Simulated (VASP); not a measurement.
Write the native input for VASP 6.6.1 that does the following.

```
Task                   : single point
Functional             : PBE
Potentials or basis    : VASP PAW PBE potentials, release 64 (Ca_sv, Se)
Cutoff                 : 520 eV
k mesh                 : 3 × 3 × 3
Occupations            : fermi-dirac, width 0.052 eV
Spin                   : no spin polarisation
Dipole correction      : no
Further INCAR settings : LREAL = Auto; ALGO = Normal; EDIFF = 1e-07; NBANDS = 78
```

The structure of CaSe lies in POSCAR:

```
CaSe
1.0
    8.2633643626      0.0000000000      0.0000000000
   -4.1316821813      7.1562834587      0.0000000000
    0.0000000000      0.0000000000      7.1625031895
Ca Se
8 8
Direct
    0.0213840219      0.0238798534      0.0027113426
    0.0035797788      0.0122845889      0.4902674257
   -0.0047772822      0.4984975820     -0.0144154910
   -0.0303423735      0.4810568251      0.4700546598
    0.4758346816     -0.0100004423      0.0041756351
    0.5132774279      0.0001579032      0.4944818740
    0.5077686841      0.4990116756     -0.0175216676
    0.4803630801      0.5023610399      0.4942805478
    0.1639002733      0.3326499032      0.2512879858
    0.3243684404      0.1691377944      0.7509934527
    0.1484243363      0.8245429396      0.2600939854
    0.3279116229      0.6625626315      0.7525754415
    0.6862390226      0.3265173904      0.2416634177
    0.8499374406      0.1633227648      0.7552227003
    0.6859507982      0.8619114986      0.2612694125
    0.8471968885      0.6757890500      0.7631410214
```

The input as run:

INCAR

```
SYSTEM = CaSe
PREC = Accurate
ENCUT = 520
EDIFF = 1E-7
ISMEAR = -1
SIGMA = 0.052
LREAL = Auto
LASPH = .TRUE.
NELM = 100
ALGO = Normal
ISIF = 2
LWAVE = .FALSE.
LCHARG = .TRUE.
GGA = PE
LELF = .TRUE.
LVHAR = .TRUE.
NBANDS = 78
```

KPOINTS

```
regular mesh
0
G
  3 3 3
  0 0 0
```

Potentials or basis: VASP PAW PBE potentials, release 64 (Ca_sv, Se).

The run is started by

```bash
$ cat potpaw_PBE.64/Ca_sv/POTCAR potpaw_PBE.64/Se/POTCAR > POTCAR
$ mpirun -np 1 vasp_std > vasp.out
```

Results of the run:

| Property | Result |
| --- | --- |
| Pressure | 1.8 GPa |
| Largest force | 1.951 eV/Å |
| Band gap on the k mesh | 2.20 eV, direct |

Caveat: forces of over 1 eV/Å act on the atoms, so gaps and moduli don't describe the material at rest.

It took 8.6 min on 1 thread of Intel(R) Xeon(R) 6975P-C (Granite Rapids), with other jobs on the host, peak memory 0.64 GiB.
